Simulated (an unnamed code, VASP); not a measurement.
Hf3F in VASP and in the unnamed code

```
Hf F
1.0
     3.08291    0.00000    0.00000
     0.00000    3.08291    0.00000
     0.00000    0.00000   21.09278
Hf F
3 1
Direct
  0.50000 0.50000 0.18964
  0.00000 0.00000 0.28673
  0.50000 0.50000 0.38368
  0.50000 0.50000 0.50078
```

Alike in both runs: task single point; functional LDA; k mesh 9 × 9 × 1; occupations gaussian, width 0.1 eV; no spin polarisation.

|  | VASP | unnamed code |
| --- | --- | --- |
| version | VASP 6.6.1 | unnamed code |
| potentials or method | VASP PAW LDA potentials, release 64 (Hf_pv, F) | scalar-relativistic, plane waves, PAW |
| plane-wave cutoff (eV) | 520 | 420 |
| valence electrons in the cell | 37 | 85 |

```tsv
	VASP	unnamed code	unnamed code less VASP
gap on the k mesh at the Fermi level (eV)	none	none	-
rms of the force components (eV/Å)	2.034	2.038	+0.0033
```

LDA's correlation is that of Perdew and Zunger in VASP and of Perdew and Wang (1992) in the unnamed code. Atom by atom the forces differ by 0.005 eV/Å (rms over components). A gap of «none» marks a metal or a gap that the smearing closes. VASP's potentials hold 37 valence electrons a cell and the unnamed code's 85, so a difference there can come from the potentials and not from the codes.

Neither program's run includes spin-orbit coupling.

How long it took:

|  | VASP | unnamed code |
| --- | --- | --- |
| wall time | not given | 29 s |
| run on | 1 core | 1 thread |
| processor | Intel Xeon Platinum 8488C (Sapphire Rapids) | AMD EPYC 7R43 (Zen 3) |
| launch command | `mpirun -np 1 vasp_std > vasp.out` | `dft run input.yaml --threads 1 --pin off --max-ram 3072MiB --backend cpu --events-out ev --progress --plain --runs-dir out` |

Each run was timed once on a shared host, so it is rough. A run may also have computed things that aren't shown. The unnamed code was a development build.
